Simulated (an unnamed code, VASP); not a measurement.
**SnO2: VASP beside the unnamed code**

File INCAR:

```
SYSTEM = SnO2
  PREC = Accurate
  ENCUT = 520
  EDIFF = 1E-6
  ISMEAR = -1
  SIGMA = 0.02
  LREAL = .False.
  LASPH = .True.
  NELM = 100
  ALGO = Normal
  ISIF = 2
  LWAVE = .False.
  LCHARG = .False.
  LDIPOL = .True.
  IDIPOL = 3
  DIPOL = 0.5 0.5 0.315
  GGA = PE
  NBANDS = 20
```

File KPOINTS:

```
regular mesh
0
Gamma
  12 12 1
  0 0 0
```

The input POSCAR:

```
SnO2
1.0
    3.1889329045      0.0000000000      0.0000000000
   -1.5944664522      2.7616969063      0.0000000000
    0.0000000000      0.0000000000     28.5336526072
Sn O
1 2
Direct
    0.0000000000      0.0000000000      0.3154170314
    0.3333333333      0.6666666667      0.3501534818
    0.6666666667      0.3333333333      0.2806805809
```

Input for the unnamed code:

```yaml
crystal:
  lattice:
    - [3.1889329045, 0.0, 0.0]
    - [-1.5944664522, 2.7616969063, 0.0]
    - [0.0, 0.0, 28.5336526072]
  atoms:
    - { symbol: Sn, position: [0.0, 0.0, 0.3154170314] }
    - { symbol: O, position: [0.3333333333, 0.6666666667, 0.3501534818] }
    - { symbol: O, position: [0.6666666667, 0.3333333333, 0.2806805809] }
  periodic: [true, true, false]
kpoints:
  mp_grid: { grid: [12, 12, 1] }
  band_path:
    path:
      - [0, 0, 0]
      - [0.5, 0, 0]
      - [0.3333333333333, 0.3333333333333, 0]
      - [0, 0, 0]
    npoints: 10
hamiltonian:
  xc: pbe
scf:
  occupations: { method: fermi_dirac, width: 0.02 }
  n_extra_bands: 4
output:
  forces: true
  stress: true
  eigenvalues: true
  write_density: true
  write_potential: true
  elf: true
  volumetric_format: npy
```

Alike in both runs: task single point; functional PBE; k mesh 12 × 12 × 1; occupations fermi-dirac, width 0.02 eV; no spin polarisation.

```csv
,VASP,unnamed code
version,VASP 6.6.1,unnamed code
potentials or method,"VASP PAW PBE potentials, release 64 (Sn_d, O)","plane waves, PAW"
plane-wave cutoff (eV),520,420
valence electrons in the cell,26,26
```

|  | VASP | unnamed code | unnamed code less VASP |
| --- | --- | --- | --- |
| gap on the k mesh at the Fermi level (eV) | 2.85 | 2.87 | +0.023 |
| rms of the force components (eV/Å) | 0.280 | 0.254 | -0.0257 |

Atom by atom the forces differ by 0.026 eV/Å (rms over components). The unnamed code's warnings: xc potential rough in thin density.

Time and hardware:

|  | VASP | unnamed code |
| --- | --- | --- |
| wall time | not given | 5.7 s |
| run on | 1 core | 2 threads |
| processor | Intel Xeon 6975P-C (Granite Rapids) | not recorded |
| launch command | `mpirun -np 1 vasp_std > vasp.out` | `dft run input.yaml --threads 2 --pin off --max-ram 29491MiB --backend cpu --events-out ev --progress --plain --runs-dir out` |

Each run was timed once on a host shared with other jobs, which can slow it. A run may also have computed things that aren't shown. The unnamed code was a development build.
